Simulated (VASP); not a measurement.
# EuS (Fm-3m) in VASP: further runs, part 2 of 2

VASP 6.6.1. The steps go on from the part before.

## (3) Relaxation of cell and atoms, r2SCAN+U, collinear spin, ferromagnetic start, target pressure 5 GPa, at which the enthalpy is minimised

POSCAR reads:

```
EuS
1.0
    0.0000000000      2.9785000000      2.9785000000
    2.9785000000      0.0000000000      2.9785000000
    2.9785000000      2.9785000000      0.0000000000
Eu S
1 1
Direct
    0.0000000000      0.0000000000      0.0000000000
    0.5000000000      0.5000000000      0.5000000000
```

INCAR.step1 reads:

```
PREC = Accurate
ENCUT = 800
ISMEAR = 1
SIGMA = 0.1
LREAL = False
LASPH = True
NELM = 200
ISPIN = 2
MAGMOM = 9.1 0
LMAXMIX = 6
LDAU = True
LDAUTYPE = 2
LDAUL = 3 -1
LDAUU = 3 0
LDAUJ = 0 0
GGA = PE
ALGO = Normal
EDIFF = 1E-5
LWAVE = True
LCHARG = False
GGA_COMPAT = False
IBRION = 2
ISIF = 3
EDIFFG = -0.005
NELMIN = 4
NSW = 100
```

INCAR.step2 reads:

```
PREC = Accurate
ENCUT = 800
EDIFF = 1E-7
ISMEAR = 1
SIGMA = 0.1
LREAL = False
LASPH = True
NELM = 200
ALGO = Normal
ISIF = 3
LWAVE = False
LCHARG = False
ISPIN = 2
MAGMOM = 9.1 0
LORBIT = 11
LMAXMIX = 6
LDAU = True
LDAUTYPE = 2
LDAUL = 3 -1
LDAUU = 3 0
LDAUJ = 0 0
LDAUPRINT = 1
METAGGA = R2SCAN
LMIXTAU = True
IBRION = 2
NSW = 80
EDIFFG = -0.01
PSTRESS = 50.0
ISTART = 1
GGA_COMPAT = False
NELMIN = 4
```

KPOINTS reads:

```
Automatic mesh
0
Gamma
  7 7 7
```

Potentials or basis: VASP PAW PBE potentials, release 64 (Eu, S).

Launch:

```
$ cat potpaw_PBE.64/Eu/POTCAR potpaw_PBE.64/S/POTCAR > POTCAR
$ cp INCAR.step1 INCAR
$ mpirun -np 1 vasp_std > vasp.out
$ cp INCAR.step2 INCAR
$ mpirun -np 1 vasp_std > vasp.out
```

It took 28 min on 1 thread of Oxide Virtual Turin-like, shared host; peak memory 0.35 GiB.

It converged, with:

```
Free energy                                                : -52.1653 eV
Relaxed volume                                             : 24.10 Å³/atom
Relaxed cell                                               : a = 4.085 Å, b = 4.085 Å, c = 4.085 Å, α = 60.00°, β = 60.00°, γ = 60.00°
Space group after relaxing (to 0.1 Å)                      : Fm-3m (No. 225)
Energy change on relaxing (the run minimises the enthalpy) : +29.3 meV/atom
Ionic steps                                                : 3
Pressure after relaxing                                    : 5.0 GPa
Band gap on the k mesh                                     : zero (filled and empty bands overlap)
Net moment                                                 : -7.00 μB per cell
Site moments                                               : Eu -6.58; S +0.09 μB
Valence electrons inside the program's atomic spheres      : Eu 14.92; S 3.82
```

The path:
| step | energy change (eV) | largest force (eV/Å) | pressure (GPa) | volume (Å³) |
| --- | --- | --- | --- | --- |
| 1 | 0.0000 | 0.0000 | -0.46 | 52.85 |
| 2 | 0.1390 | 0.0000 | 8.43 | 46.26 |
| 3 | 0.0585 | 0.0000 | 5.01 | 48.21 |

Final structure:
```cif
data_structure
_symmetry_space_group_name_H-M 'P 1'
_symmetry_Int_Tables_number 1
_cell_length_a 4.0852
_cell_length_b 4.0852
_cell_length_c 4.0852
_cell_angle_alpha 60.000
_cell_angle_beta 60.000
_cell_angle_gamma 60.000
_cell_volume 48.21
loop_
_atom_site_label
_atom_site_type_symbol
_atom_site_fract_x
_atom_site_fract_y
_atom_site_fract_z
_atom_site_occupancy
Eu1 Eu 0.00000 0.00000 0.00000 1
S1 S 0.50000 0.50000 0.50000 1
```

Levels at points of the mesh, in eV from the Fermi level:
Spin up:
```
           k point  band 5  band 6  band 7  band 8  band 9  band 10  band 11  band 12
(0.00, 0.00, 0.00)  -13.95   -2.38   -2.38   -2.38    2.55     2.55     2.55     3.02
```
Spin down:
| k point | band 12 | band 13 | band 14 | band 15 | band 16 | band 17 | band 18 | band 19 |
| --- | --- | --- | --- | --- | --- | --- | --- | --- |
| (0.00, 0.00, 0.00) | -0.38 | 0.14 | 0.14 | 0.14 | 1.73 | 1.73 | 1.73 | 2.36 |

Eigenvalues of the final occupation matrices:
| site | spin | trace | eigenvalues |
| --- | --- | --- | --- |
| site 1 f | 1 | 0.01 | 0.00 0.00 0.00 0.00 0.00 0.00 0.00 |
| site 1 f | 2 | 6.75 | 0.96 0.96 0.96 0.97 0.97 0.97 0.97 |

Caveat: the cell is relaxed towards a set pressure, so the run minimises the enthalpy, not the energy; the PAW data sets were made with another functional, which shifts forces and pressure a little; spin-orbit coupling is left out, which moves the levels of the heavy elements; a cell with one magnetic atom can't hold antiferromagnetic order, which such compounds often take. The state reached can hang on the start; a lower one may exist.

## (4) Relaxation of cell and atoms, r2SCAN+U, collinear spin, ferromagnetic start

POSCAR is that of step 3.

INCAR.step1 reads:

```
ALGO     = Normal         # electronic algorithm
EDIFF    = 1E-5           # SCF threshold, eV
EDIFFG   = -0.005         # ionic threshold
ENCUT    = 800            # plane-wave cutoff, eV
GGA      = PE             # functional
GGA_COMPAT= F            
IBRION   = 2              # ionic algorithm
ISIF     = 3              # what is computed and relaxed
ISMEAR   = 1              # smearing method
ISPIN    = 2              # spin polarisation
LASPH    = T              # aspherical terms in the spheres
LCHARG   = F              # write CHGCAR
LDAU     = T              # DFT+U
LDAUJ    = 0 0          
LDAUL    = 3 -1           # shell
LDAUTYPE = 2            
LDAUU    = 3 0            # U, eV
LMAXMIX  = 6              # l up to which the mixer works
LREAL    = F              # projectors in reciprocal space
LWAVE    = T              # write WAVECAR
MAGMOM   = 9.1 0          # initial moments
NELM     = 200            # most SCF steps
NELMIN   = 4            
NSW      = 100            # ionic steps
PREC     = Accurate       # precision mode
SIGMA    = 0.1            # smearing width, eV
```

INCAR.step2 reads:

```
ALGO     = Normal         # electronic algorithm
EDIFF    = 1E-7           # SCF threshold, eV
EDIFFG   = -0.01          # ionic threshold
ENCUT    = 800            # plane-wave cutoff, eV
GGA_COMPAT= F            
IBRION   = 2              # ionic algorithm
ISIF     = 3              # what is computed and relaxed
ISMEAR   = 1              # smearing method
ISPIN    = 2              # spin polarisation
ISTART   = 1            
LASPH    = T              # aspherical terms in the spheres
LCHARG   = F              # write CHGCAR
LDAU     = T              # DFT+U
LDAUJ    = 0 0          
LDAUL    = 3 -1           # shell
LDAUPRINT= 1            
LDAUTYPE = 2            
LDAUU    = 3 0            # U, eV
LMAXMIX  = 6              # l up to which the mixer works
LMIXTAU  = T            
LORBIT   = 11             # projections on sites
LREAL    = F              # projectors in reciprocal space
LWAVE    = F              # write WAVECAR
MAGMOM   = 9.1 0          # initial moments
METAGGA  = R2SCAN         # meta-GGA
NELM     = 200            # most SCF steps
NELMIN   = 4            
NSW      = 80             # ionic steps
PREC     = Accurate       # precision mode
SIGMA    = 0.1            # smearing width, eV
```

KPOINTS reads:

```
k-points
0
Gamma
  7 7 7
```

Launch:

```
$ cat potpaw_PBE.64/Eu/POTCAR potpaw_PBE.64/S/POTCAR > POTCAR
$ cp INCAR.step1 INCAR
$ mpirun -np 1 vasp_std > vasp.out
$ cp INCAR.step2 INCAR
$ mpirun -np 1 vasp_std > vasp.out
```

Run time: 40 min. Hardware: 1 thread of Oxide Virtual Turin-like, shared host; peak memory 0.35 GiB.

Results (log left out):

* Free energy: -52.2245 eV
* Relaxed volume: 26.17 Å³/atom
* Relaxed cell: a = 4.199 Å, b = 4.199 Å, c = 4.199 Å, α = 60.00°, β = 60.00°, γ = 60.00°
* Space group after relaxing (to 0.1 Å): Fm-3m (No. 225)
* Energy gained by relaxing: 0.4 meV/atom
* Ionic steps: 3
* Pressure after relaxing: 0.0 GPa
* Band gap on the k mesh: zero (filled and empty bands overlap)
* Net moment: 7.00 μB per cell
* Site moments: Eu +6.60; S -0.08 μB
* Valence electrons inside the program's atomic spheres: Eu 14.89; S 3.79

Step by step:
```csv
step,energy change (eV),largest force (eV/Å),pressure (GPa),volume (Å³)
1,0.0000,0.0000,-0.46,52.85
2,-0.0007,0.0000,0.07,52.27
3,-0.0007,0.0000,0.00,52.35
```

Final structure:
```xyz
2
Lattice="0.0000 2.9691 2.9691 2.9691 0.0000 2.9691 2.9691 2.9691 0.0000" Properties=species:S:1:pos:R:3 pbc="T T T"
Eu    0.0000    0.0000    0.0000
S     2.9691    2.9691    2.9691
```

Levels at points of the mesh, in eV from the Fermi level:
Spin up:
```csv
k point,band 13,band 14,band 15,band 16,band 17,band 18
"(0.00, 0.00, 0.00)",0.08,0.08,0.08,1.89,1.89,1.89
```
Spin down:
```tsv
k point	band 6	band 7	band 8	band 9	band 10	band 11
(0.00, 0.00, 0.00)	-2.32	-2.32	-2.32	2.53	2.68	2.68
```

Eigenvalues of the final occupation matrices:
| site | spin | trace | eigenvalues |
| --- | --- | --- | --- |
| site 1 f | 1 | 6.78 | 0.97 0.97 0.97 0.97 0.97 0.97 0.97 |
| site 1 f | 2 | 0.01 | 0.00 0.00 0.00 0.00 0.00 0.00 0.00 |

Caveat: the PAW data sets were made with another functional, which shifts forces and pressure a little; spin-orbit coupling is left out, which moves the levels of the heavy elements; a cell with one magnetic atom can't hold antiferromagnetic order, which such compounds often take. The state reached can hang on the start; a lower one may exist.

## (5) Overview

```tsv
cell	smearing	gap on the mesh (eV)	pressure (GPa)	moment (μB)
relaxed to -2 GPa	methfessel-paxton 0.0676 eV	0.11	-2.0	7.00
relaxed to 5 GPa	methfessel-paxton 0.1 eV	none	5.0	7.00
relaxed	methfessel-paxton 0.1 eV	none	0.0	7.00
```

Alike in all rows: task relaxation of cell and atoms; level r2SCAN+U; potentials or basis VASP PAW PBE potentials, release 64 (Eu, S); spin collinear, ferromagnetic start; Eu f U = 3.0 eV; k mesh 7 × 7 × 7; cutoff (eV) 800.

Caveats: the PAW data sets were made with another functional, which shifts forces and pressure a little; spin-orbit coupling is left out, which moves the levels of the heavy elements; a cell with one magnetic atom can't hold antiferromagnetic order, which such compounds often take; the cell is relaxed towards a set pressure, so the run minimises the enthalpy, not the energy (at least some runs); an odd mesh through Γ misses points on the zone boundary, where band edges can lie (at least some runs).

Total energies depend on the potentials used, so only differences within one code and one set of settings carry meaning.
